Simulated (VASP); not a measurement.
# ZrS2 (P-3m1) in VASP: a series of runs, part 3 of 3

VASP 6.6.1.

### 5 Single point, r2SCAN, non-collinear spin, zero start, spin-orbit coupling (epitaxial xy strain +4.0%)

File POSCAR:

```
ZrS2
1.0
    3.8213750484      0.0000000000      0.0000000000
   -1.9106875242      3.3094078693      0.0000000000
    0.0000000000      0.0000000000      5.7397191487
Zr S
1 2
Direct
    0.0000000000      0.0000000000      0.0000000000
    0.3333333333      0.6666666667      0.2390644428
    0.6666666667      0.3333333333      0.7609355572
```

File INCAR.step1:

```
PREC = Accurate
ENCUT = 550
ISMEAR = -1
SIGMA = 0.02
LREAL = False
LASPH = True
NELM = 200
MAGMOM = 0 0 0 0 0 0 0 0 0
LSORBIT = True
GGA_COMPAT = False
LMAXMIX = 4
NBANDS = 37
GGA = PE
ALGO = Normal
EDIFF = 1E-5
LWAVE = True
LCHARG = False
```

File INCAR.step2:

```
PREC = Accurate
ENCUT = 550
EDIFF = 1E-6
ISMEAR = -1
SIGMA = 0.02
LREAL = False
LASPH = True
NELM = 200
ALGO = Normal
ISIF = 2
LWAVE = False
LCHARG = False
MAGMOM = 0 0 0 0 0 0 0 0 0
LORBIT = 11
LSORBIT = True
GGA_COMPAT = False
LORBMOM = True
LMAXMIX = 4
METAGGA = R2SCAN
LMIXTAU = True
NBANDS = 37
ISTART = 1
```

File KPOINTS:

```
regular mesh
0
Gamma
  12 12 4
```

Potentials or basis: VASP PAW PBE potentials, release 64 (Zr_sv, S).

Started as:

```console
$ cat potpaw_PBE.64/Zr_sv/POTCAR potpaw_PBE.64/S/POTCAR > POTCAR
$ cp INCAR.step1 INCAR
$ mpirun -np 1 vasp_ncl > vasp.out
$ cp INCAR.step2 INCAR
$ mpirun -np 1 vasp_ncl > vasp.out
```

OUTCAR:

```text
PREC = Accurate
   ENCUT = 550
   EDIFF = 1E-6
   ISMEAR = -1
   LREAL = False
   LASPH = True
   NELM = 200
   ISIF = 2
   LORBIT = 11
   LSORBIT = True
   METAGGA = R2SCAN
   ISTART = 1

 ion  position               nearest neighbor table
   1  0.000  0.000  0.000-   2 2.60   3 2.60   2 2.60   3 2.60   3 2.60   2 2.60
   2  0.333  0.667  0.239-   1 2.60   1 2.60   1 2.60
   3  0.667  0.333  0.761-   1 2.60   1 2.60   1 2.60

  LATTYP: Found a hexagonal cell.
 ALAT       =     3.8213750484
 C/A-ratio  =     1.5020036181

  Lattice vectors:

 A1 = (   3.8213750484,   0.0000000000,   0.0000000000)
 A2 = (  -1.9106875242,   3.3094078693,   0.0000000000)
 A3 = (   0.0000000000,   0.0000000000,   5.7397191487)

Analysis of symmetry for initial positions (statically):
=====================================================================
 Subroutine PRICEL returns:
 Original cell was already a primitive cell.

 Routine SETGRP: Setting up the symmetry group for a
 hexagonal supercell.

 Subroutine GETGRP returns: Found 12 space group operations
 (whereof 12 operations were pure point group operations)
 out of a pool of 24 trial point group operations.

The static configuration has the point symmetry D_3d.

Analysis of symmetry for dynamics (positions and initial velocities):
=====================================================================
 Subroutine PRICEL returns:
 Original cell was already a primitive cell.

 Routine SETGRP: Setting up the symmetry group for a
 hexagonal supercell.

 Subroutine GETGRP returns: Found 12 space group operations
 (whereof 12 operations were pure point group operations)
 out of a pool of 24 trial point group operations.

The dynamic configuration has the point symmetry D_3d.

Analysis of structural, dynamic, and magnetic symmetry:
=====================================================================
 Subroutine PRICEL returns:
 Original cell was already a primitive cell.

 Routine SETGRP: Setting up the symmetry group for a
 hexagonal supercell.
[... 1142 lines left out ...]
  3        -0.000   0.000  -0.000
 ----------------------------------------
           -0.000   0.000  -0.000

 orbital moment (y)

 # of ion     p       d       tot
 ----------------------------------------
  1        -0.000   0.000  -0.000
  2        -0.000   0.000  -0.000
  3        -0.000   0.000  -0.000
 ----------------------------------------
           -0.000   0.000  -0.000

 orbital moment (z)

 # of ion     p       d       tot
 ----------------------------------------
  1         0.000   0.000   0.000
  2         0.000   0.000   0.000
  3         0.000   0.000   0.000
 ----------------------------------------
            0.000   0.000   0.000

 Spin-Orbit-Coupling matrix elements

 Ion:    1  E_soc:     -0.1307505
 l=   1
     0.0000000    -0.0212352    -0.0212494
    -0.0212352     0.0000000    -0.0212352
    -0.0212494    -0.0212352     0.0000000
 l=   2
     0.0000000    -0.0001280     0.0000000    -0.0001280    -0.0004010
    -0.0001280     0.0000000    -0.0002898    -0.0001629    -0.0001280
     0.0000000    -0.0002898     0.0000000    -0.0002898     0.0000000
    -0.0001280    -0.0001629    -0.0002898     0.0000000    -0.0001280
    -0.0004010    -0.0001280     0.0000000    -0.0001280     0.0000000
 l=   3
     0.0000000     0.0000000     0.0000000     0.0000000     0.0000000     0.0000000     0.0000000
     0.0000000     0.0000000     0.0000000     0.0000000     0.0000000     0.0000000     0.0000000
     0.0000000     0.0000000     0.0000000     0.0000000     0.0000000     0.0000000     0.0000000
     0.0000000     0.0000000     0.0000000     0.0000000     0.0000000     0.0000000     0.0000000
[... 29 lines left out ...]
 l=   2
     0.0000000     0.0000000     0.0000000     0.0000000     0.0000000
     0.0000000     0.0000000     0.0000000     0.0000000     0.0000000
     0.0000000     0.0000000     0.0000000     0.0000000     0.0000000
     0.0000000     0.0000000     0.0000000     0.0000000     0.0000000
     0.0000000     0.0000000     0.0000000     0.0000000     0.0000000
 l=   3
     0.0000000     0.0000000     0.0000000     0.0000000     0.0000000     0.0000000     0.0000000
     0.0000000     0.0000000     0.0000000     0.0000000     0.0000000     0.0000000     0.0000000
     0.0000000     0.0000000     0.0000000     0.0000000     0.0000000     0.0000000     0.0000000
     0.0000000     0.0000000     0.0000000     0.0000000     0.0000000     0.0000000     0.0000000
     0.0000000     0.0000000     0.0000000     0.0000000     0.0000000     0.0000000     0.0000000
     0.0000000     0.0000000     0.0000000     0.0000000     0.0000000     0.0000000     0.0000000
     0.0000000     0.0000000     0.0000000     0.0000000     0.0000000     0.0000000     0.0000000

 total charge

# of ion       s       p       d       tot
------------------------------------------
    1        2.159   6.014   1.321   9.493
    2        1.330   2.440   0.000   3.770
    3        1.330   2.440   0.000   3.770
--------------------------------------------------
tot          4.818  10.894   1.321  17.032

 magnetization (x)

# of ion       s       p       d       tot
------------------------------------------
    1       -0.000   0.000   0.000  -0.000
    2        0.000  -0.000   0.000  -0.000
    3        0.000  -0.000   0.000  -0.000
--------------------------------------------------
tot          0.000  -0.000   0.000  -0.000

 magnetization (y)

# of ion       s       p       d       tot
------------------------------------------
    1        0.000  -0.000  -0.000   0.000
    2        0.000   0.000   0.000   0.000
    3        0.000  -0.000   0.000  -0.000
--------------------------------------------------
tot          0.000  -0.000  -0.000  -0.000

 magnetization (z)

# of ion       s       p       d       tot
------------------------------------------
    1       -0.000   0.000   0.000  -0.000
    2        0.000   0.000   0.000   0.000
    3        0.000   0.000   0.000   0.000
--------------------------------------------------
tot         -0.000   0.000   0.000  -0.000
```

OUTCAR.step1:

```text
PREC = Accurate
   ENCUT = 550
   ISMEAR = -1
   LREAL = False
   LASPH = True
   NELM = 200
   LSORBIT = True
   GGA = PE
   EDIFF = 1E-5
[... 1247 lines left out ...]
     0.0000000     0.0000000     0.0000000     0.0000000     0.0000000     0.0000000     0.0000000
     0.0000000     0.0000000     0.0000000     0.0000000     0.0000000     0.0000000     0.0000000
     0.0000000     0.0000000     0.0000000     0.0000000     0.0000000     0.0000000     0.0000000
     0.0000000     0.0000000     0.0000000     0.0000000     0.0000000     0.0000000     0.0000000
     0.0000000     0.0000000     0.0000000     0.0000000     0.0000000     0.0000000     0.0000000

=======================================================================

 ========================================================
```

It took 69 min on 1 thread of Oxide Virtual Turin-like, shared host; peak memory 0.59 GiB.

Results:

| Property | Result |
| --- | --- |
| Free energy | -44.1361 eV |
| Pressure | -3.1 GPa |
| Largest force | 0.032 eV/Å |
| Net moment | 0.00 μB per cell |
| Valence electrons inside the program's atomic spheres | Zr 9.49; S 3.77 |

Forces on the atoms (eV/Å):
```
Zr   0.000  0.000  0.000
S    0.000  0.000 -0.032
S    0.000  0.000  0.032
```

Moments on the atoms (μB; x, y, z):
```
Zr  0.00 0.00 0.00
S   0.00 0.00 0.00
S   0.00 0.00 0.00
```

Caveat: the cell differs from its parent crystal (epitaxial xy strain +4.0%); the stress differs along the axes, from -5 to 1 GPa; the PAW data sets were made with another functional, which shifts forces and pressure a little.

### 6 Summary

| cell | pressure (GPa) | moment (μB) | largest force (eV/Å) |
| --- | --- | --- | --- |
| a = 3.638, b = 3.638, c = 5.886 Å, angles 90.0, 90.0, 120.0°, 3 atoms, epitaxial xy strain -1.0% | 2.0 | 0.00 | 0.04 |
| a = 3.527, b = 3.527, c = 5.961 Å, angles 90.0, 90.0, 120.0°, 3 atoms, epitaxial xy strain -4.0% | 6.1 | 0.00 | 0.04 |
| a = 3.564, b = 3.564, c = 5.935 Å, angles 90.0, 90.0, 120.0°, 3 atoms, epitaxial xy strain -3.0% | 4.6 | 0.00 | 0.04 |
| a = 3.821, b = 3.821, c = 5.740 Å, angles 90.0, 90.0, 120.0°, 3 atoms, epitaxial xy strain +4.0% | -3.1 | 0.00 | 0.03 |

Alike in all rows: task single point; level r2SCAN; potentials or basis VASP PAW PBE potentials, release 64 (Zr_sv, S); spin non-collinear, zero start, SOC; k mesh 12 × 12 × 4; cutoff (eV) 550; smearing fermi-dirac 0.02 eV.

Caveats: the PAW data sets were made with another functional, which shifts forces and pressure a little; the stress differs along the axes, from 1 to 9 GPa (at least some runs); the stress differs along the axes, from 1 to 6 GPa (at least some runs); the stress differs along the axes, from -5 to 1 GPa (at least some runs).

Absolute energies hang on the potentials; compare differences alone.
